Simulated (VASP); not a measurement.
# Mg (Pm-3m) in VASP: a series of runs

The runs below take Mg through single point, with PBEsol.

Program: VASP 6.6.1. These are calculated values, not measurements. Logs are shortened: lines on timing, memory, paths and dates and some standing lists are left out, and cuts for length are marked.

### 1 The cell of the first run

It takes space group Pm-3m (No. 221, cubic). The conventional cell has a = 3.177 Å, b = 3.177 Å, c = 3.177 Å, α = 90.00°, β = 90.00°, γ = 90.00°. Mg (site symmetry m-3m) has 6 Mg at 3.18 Å within 4.2 Å.

This isn't the form of Mg at room conditions, which is hcp.

### 2 Single point, PBEsol (Ba replaced by Mg, lengths x 0.793, strained)

Contents of INCAR:

```
ALGO = Normal ; EDIFF = 1E-6
ENCUT = 600 ; GGA = PS
GGA_COMPAT = False ; ISIF = 2
ISMEAR = 0 ; LASPH = True
LCHARG = False ; LREAL = False
LWAVE = False ; NBANDS = 7
NELM = 120 ; PREC = Accurate
SIGMA = 0.1
```

Contents of KPOINTS:

```
k-points
0
Gamma
  14 14 14
```

Contents of POSCAR:

```
Mg
1.0
    3.1765254337      0.0000000000      0.0000000000
    0.0000000000      3.1765254337      0.0000000000
    0.0000000000      0.0000000000      3.1765254337
Mg
1
Direct
    0.0000000000      0.0000000000      0.0000000000
```

Potentials or basis: VASP PAW PBE potentials, release 64 (Mg).

Started as:

```bash
$ cat potpaw_PBE.64/Mg/POTCAR > POTCAR
$ mpirun -np 1 vasp_std > vasp.out
```

OUTCAR:

```text
EDIFF = 1E-6
   ENCUT = 600
   GGA = PS
   ISIF = 2
   ISMEAR = 0
   LASPH = True
   LREAL = False
   NELM = 120
   PREC = Accurate

 ion  position               nearest neighbor table
   1  0.000  0.000  0.000-

  LATTYP: Found a simple cubic cell.
 ALAT       =     3.1765254337

  Lattice vectors:

 A1 = (   3.1765254337,   0.0000000000,   0.0000000000)
 A2 = (   0.0000000000,   3.1765254337,   0.0000000000)
 A3 = (   0.0000000000,   0.0000000000,   3.1765254337)

Analysis of symmetry for initial positions (statically):
=====================================================================
 Subroutine PRICEL returns:
 Original cell was already a primitive cell.

 Routine SETGRP: Setting up the symmetry group for a
 simple cubic supercell.

 Subroutine GETGRP returns: Found 48 space group operations
 (whereof 48 operations were pure point group operations)
 out of a pool of 48 trial point group operations.

The static configuration has the point symmetry O_h .

Analysis of symmetry for dynamics (positions and initial velocities):
=====================================================================
 Subroutine PRICEL returns:
 Original cell was already a primitive cell.

 Routine SETGRP: Setting up the symmetry group for a
 simple cubic supercell.

 Subroutine GETGRP returns: Found 48 space group operations
 (whereof 48 operations were pure point group operations)
 out of a pool of 48 trial point group operations.

The dynamic configuration has the point symmetry O_h .

 Subroutine INISYM returns: Found 48 space group operations
 (whereof 48 operations are pure point group operations),
 and found     1 'primitive' translations

----------------------------------------------------------------------------------------

                                     Primitive cell

  volume of cell :      32.0521

  direct lattice vectors                    reciprocal lattice vectors
     3.176525434  0.000000000  0.000000000     0.314809379  0.000000000  0.000000000
     0.000000000  3.176525434  0.000000000     0.000000000  0.314809379  0.000000000
     0.000000000  0.000000000  3.176525434     0.000000000  0.000000000  0.314809379

  length of vectors
     3.176525434  3.176525434  3.176525434     0.314809379  0.314809379  0.314809379

  position of ions in fractional coordinates (direct lattice)
     0.000000000  0.000000000  0.000000000

  ion indices of the primitive-cell ions
   primitive index   ion index
                 1           1

----------------------------------------------------------------------------------------

 KPOINTS: k-points

Automatic generation of k-mesh.
 Grid dimensions read from file:
 generate k-points for:   14   14   14

 Generating k-lattice:

  Cartesian coordinates                     Fractional coordinates (reciprocal lattice)
     0.022486384  0.000000000  0.000000000     0.071428571  0.000000000  0.000000000
     0.000000000  0.022486384  0.000000000     0.000000000  0.071428571  0.000000000
     0.000000000  0.000000000  0.022486384     0.000000000  0.000000000  0.071428571

  Length of vectors
     0.022486384  0.022486384  0.022486384

  Shift w.r.t. Gamma in fractional coordinates (k-lattice)
     0.000000000  0.000000000  0.000000000

 Subroutine IBZKPT returns following result:
 ===========================================

 Found    120 irreducible k-points:

 Following reciprocal coordinates:
            Coordinates               Weight
  0.000000  0.000000  0.000000      1.000000
  0.071429  0.000000  0.000000      6.000000
  0.142857  0.000000  0.000000      6.000000
  0.214286  0.000000  0.000000      6.000000
  0.285714  0.000000  0.000000      6.000000
  0.357143  0.000000  0.000000      6.000000
[... 16 lines left out ...]
  0.285714  0.214286  0.000000     24.000000
  0.357143  0.214286  0.000000     24.000000
 [... further k-points ...]
   k-points           NKPTS =    120   k-points in BZ     NKDIM =    120   number of bands    NBANDS=      7
   number of dos      NEDOS =    301   number of ions     NIONS =      1
   total plane-waves  NPLWV =  21952
   dimension x,y,z NGX =    28 NGY =   28 NGZ =   28
   dimension x,y,z NGXF=    56 NGYF=   56 NGZF=   56
   ions per type =               1
   NGX,Y,Z   is equivalent  to a cutoff of  14.65, 14.65, 14.65 a.u.
   NGXF,Y,Z  is equivalent  to a cutoff of  29.31, 29.31, 29.31 a.u.
 SYSTEM =  unknown system
   PREC   = accura    normal or accurate (medium, high low for compatibility)
   ISTART =      0    job   : 0-new  1-cont  2-samecut
   ICHARG =      2    charge: 1-file 2-atom 10-const
   ISPIN  =      1    spin polarized calculation?
   LNONCOLLINEAR =      F non collinear calculations
   LSORBIT =      F    spin-orbit coupling
   LASPH  =      T    aspherical Exc in radial PAW
   ENCUT  =  600.0 eV  44.10 Ry    6.64 a.u.   6.34  6.34  6.34*2*pi/ulx,y,z
   NELM   =    120;   NELMIN=  2; NELMDL= -5     # of ELM steps
   EDIFF  = 0.1E-05   stopping-criterion for ELM
   LREAL  =      F    real-space projection
   EDIFFG = 0.1E-04   stopping-criterion for IOM
   NSW    =      0    number of steps for IOM
   IBRION =     -1    ionic relax: 0-MD 1-quasi-New 2-CG
   NFREE  =      0    steps in history (QN), initial steepest desc. (CG)
   ISIF   =      2    stress and relaxation
   ISYM   =      2    0-nonsym 1-usesym 2-fastsym
   POTIM  = 0.5000    time-step for ionic-motion
   TEBEG  =    0.0;   TEEND  =   0.0 temperature during run
   PSTRESS=    0.0 pullay stress
   NELECT =       2.0000    total number of electrons
   NUPDOWN=      -1.0000    fix difference up-down
   EMIN   =  10.00;   EMAX   =-10.00  energy-range for DOS
   EFERMI =   0.00;   METHOD = LEGACY
   ISMEAR =     0;   SIGMA  =   0.10  broadening in eV -4-tet -1-fermi 0-gaus
   EFERMI_NEDOS =   21; number of points for ismear=-14 and -15
   IALGO  =     38    algorithm
   IMIX   =      4    mixing-type and parameters
     AMIX     =   0.40;   BMIX     =  1.00
     AMIX_MAG =   1.60;   BMIX_MAG =  1.00
  volume/ion in A,a.u.               =      32.05       216.30
  Fermi-wavevector in a.u.,A,eV,Ry     =   0.649331  1.227057  5.736626  0.421630
  Thomas-Fermi vector in A             =   1.718252
   LORBIT       =      0    0 simple, 1 ext, 2 COOP (PROOUT), +10 PAW based schemes
   GGA     = PS    functional components
   LHFCALC =     F    Hartree Fock is set to
   AEXX    =    0.0000 exact exchange contribution
   IVDW    =     0    specifies the selected vdW correction
   LEPSILON=     F    determine dielectric tensor
   LRPA    =     F    only Hartree local field effects (RPA)
 non-spin polarized calculation
 Gauss-broadening in eV      SIGMA  =   0.10
  energy-cutoff  :      600.00
  volume of cell :       32.05
 maximum number of plane-waves:      1108
 NGX is ok and might be reduce to    28

 number of electron       2.0000000 magnetization

 Free energy of the ion-electron system (eV)
  ---------------------------------------------------
  ext. energy  EPLUGINS =         0.00000000
  ---------------------------------------------------
  free energy    TOTEN  =        -1.27213433 eV

  energy without entropy =       -1.26962617  energy(sigma->0) =       -1.27088025

 E-fermi :   0.9776     XC(G=0):  -7.5149

 val. band max:        0.9714194439   @ k =   0.4286   0.4286   0.1429
 cond. band min:       1.0566683321   @ k =   0.4286   0.3571   0.2857
 fundamental gap:      0.0852488882
 Fermi energy:         0.9775620240

 k-point     1 :       0.0000    0.0000    0.0000
  band No.  band energies     occupation
      1      -4.6024      2.00000
      2       8.6202      0.00000
      3       8.6202      0.00000
      4       9.4849      0.00000
      5       9.4849      0.00000
      6       9.4849      0.00000
      7      13.3621      0.00000

 k-point     2 :       0.0714    0.0000    0.0000
  band No.  band energies     occupation
      1      -4.5268      2.00000
      2       7.3823      0.00000
      3       8.6867      0.00000
      4       9.5498      0.00000
      5       9.5498      0.00000
      6      10.5044      0.00000
      7      13.7598      0.00000

 k-point     3 :       0.1429    0.0000    0.0000
  band No.  band energies     occupation
      1      -4.3004      2.00000
      2       5.7804      0.00000
      3       8.8839      0.00000
      4       9.7446      0.00000
      5       9.7446      0.00000
      6      11.4388      0.00000
      7      14.9516      0.00000

 k-point     4 :       0.2143    0.0000    0.0000
  band No.  band energies     occupation
      1      -3.9244      2.00000
      2       4.2235      0.00000
      3       9.2042      0.00000
      4      10.0691      0.00000
      5      10.0691      0.00000
      6      12.1087      0.00000
      7      16.6400      0.00000

 k-point     5 :       0.2857    0.0000    0.0000
  band No.  band energies     occupation
      1      -3.4012      2.00000
      2       2.7617      0.00000
      3       9.6297      0.00000
      4      10.5223      0.00000
      5      10.5223      0.00000
      6      12.7328      0.00000
      7      16.0944      0.00000
[... 161 lines left out ...]
 k-point    22 :       0.2143    0.2143    0.0000
  band No.  band energies     occupation
      1      -3.2492      2.00000
      2       4.4380      0.00000
      3       5.3824      0.00000
      4      10.6499      0.00000
      5      11.0839      0.00000
      6      13.4171      0.00000
      7      16.0658      0.00000

 k-point    23 :       0.2857    0.2143    0.0000
  band No.  band energies     occupation
      1      -2.7282      2.00000
      2       3.3354      0.00000
      3       5.5096      0.00000
      4      10.8509      0.00000
      5      11.0998      0.00000
      6      12.7537      0.00000
      7      16.5635      0.00000

 k-point    24 :       0.3571    0.2143    0.0000
  band No.  band energies     occupation
      1      -2.0649      2.00000
      2       2.0414      0.00000
      3       6.0729      0.00000
      4       9.9373      0.00000
      5      11.6729      0.00000
      6      13.0186      0.00000
      7      15.3935      0.00000

 [... further k-points ...]

------------------------ aborting loop because EDIFF is reached ----------------------------------------

  FORCE on cell =-STRESS in cart. coord.  units (eV):
  Direction    XX          YY          ZZ          XY          YZ          ZX
  --------------------------------------------------------------------------------------
  -------------------------------------------------------------------------------------
  Total       -0.5987428     -0.5987428     -0.5987428      0.0000000      0.0000000     -0.0000000
  in kB      -29.9291147    -29.9291147    -29.9291147      0.0000000      0.0000000     -0.0000000
  external PRESSURE =     -29.9291147 kB  Pullay stress =       0.0000000 kB

 VOLUME and BASIS-vectors are now :
 -----------------------------------------------------------------------------
  energy-cutoff  :      600.00
  volume of cell :       32.05
      direct lattice vectors                 reciprocal lattice vectors
     3.176525434  0.000000000  0.000000000     0.314809379  0.000000000  0.000000000
     0.000000000  3.176525434  0.000000000     0.000000000  0.314809379  0.000000000
     0.000000000  0.000000000  3.176525434     0.000000000  0.000000000  0.314809379

 POSITION                                       TOTAL-FORCE (eV/Angst)
 -----------------------------------------------------------------------------------
      0.00000      0.00000      0.00000         0.000000      0.000000      0.000000
 -----------------------------------------------------------------------------------
    total drift:                               -0.000000     -0.000000      0.000000

  FREE ENERGIE OF THE ION-ELECTRON SYSTEM (eV)
  ---------------------------------------------------
  free  energy   TOTEN  =        -1.2721343321 eV

  energy  without entropy=       -1.2696261719  energy(sigma->0) =       -1.27088025
```

Wall time 17 s (1 thread of Intel Xeon 8481C, shared host); peak memory 0.17 GiB.

What came out:

| Property | Result |
| --- | --- |
| Free energy | -1.2721 eV |
| Pressure | -3.0 GPa |
| Band gap on the k mesh | zero (bands 1 and 2 overlap by 5.59 eV) |

Caveat: the cell differs from its parent crystal (Ba replaced by Mg, lengths x 0.793, strained); the PAW data sets were made with another functional, which shifts forces and pressure a little.

(Continued in part 2 of 2.)

The gap in the log of VASP goes by the Fermi energy; the results here count the filled bands.